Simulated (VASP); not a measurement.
In4O5, 9 atoms in the cell. The typed cell holds 9 atoms: a = 5.782 Å, b = 5.782 Å, c = 5.782 Å, α = 56.65°, β = 56.65°, γ = 56.65°. 

```yaml
Program: VASP 6.6.1
Task: single point
Functional: PBE0
Potentials_or_basis: VASP PAW PBE potentials, release 64 (In_d, O)
Cutoff: 520 eV
k_mesh: 1 × 1 × 1
Occupations: gaussian, width 0.01 eV
Spin: no spin polarisation
Dipole_correction: no
Grid_for_exact_exchange_PRECFOCK: Fast
Charge: 2
Further_INCAR_settings: ALGO = Normal; EDIFF = 1e-06; NBANDS = 51; NELECT = 80.0
Share_of_exact_exchange: 0.25
```

Potentials or basis: VASP PAW PBE potentials, release 64 (In_d, O).

The run is started by

```sh
$ cat potpaw_PBE.64/In_d/POTCAR potpaw_PBE.64/O/POTCAR > POTCAR
$ cp INCAR.step1 INCAR
$ mpirun -np 1 vasp_gam > vasp.out
$ cp INCAR.step2 INCAR
$ mpirun -np 1 vasp_gam > vasp.out
```

Hardware: 1 thread of Intel Xeon 8481C (shared host).

Task: Estimate the wall time of this run.

Result: It took 2.6 min on 1 thread of Intel Xeon 8481C (shared host), peak memory 0.32 GiB. Counts: k points 1.
